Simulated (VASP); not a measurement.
A run of VASP 6.6.1 is set up as follows.

INCAR

```
ALGO = Normal
EDIFF = 1E-6
ENCUT = 600
GGA = PE
GGA_COMPAT = False
ISIF = 2
ISMEAR = 0
LASPH = True
LCHARG = False
LREAL = False
LWAVE = False
NBANDS = 15
NELM = 120
PREC = Accurate
SIGMA = 0.01
```

File KPOINTS:

```
k-points
0
Gamma
  4 4 4
```

The input POSCAR:

```
YN
1.0
    0.0000000000      2.6337218772      2.6337218772
    2.6337218772      0.0000000000      2.6337218772
    2.6337218772      2.6337218772      0.0000000000
Y N
1 1
Direct
    0.0000000000      0.0000000000      0.0000000000
    0.2500000000      0.2500000000      0.2500000000
```

Potentials or basis: VASP PAW PBE potentials, release 64 (Y_sv, N).

Launch:

```bash
$ cat potpaw_PBE.64/Y_sv/POTCAR potpaw_PBE.64/N/POTCAR > POTCAR
$ mpirun -np 1 vasp_std > vasp.out
```

Problem. Predict the band gap on the k mesh.

Solution. 2.06 eV, indirect (least direct gap 2.22 eV).

Problem. Predict the pressure.

Solution. 0.3 GPa.

Caveat: the k points lie up to 0.52 Å⁻¹ apart. A k mesh can miss the band edges.

The PBE single point behind this (2 atoms in its input) took 5.7 s on one MPI rank of AMD EPYC 9R45 (Zen 5). The host was shared with other jobs.
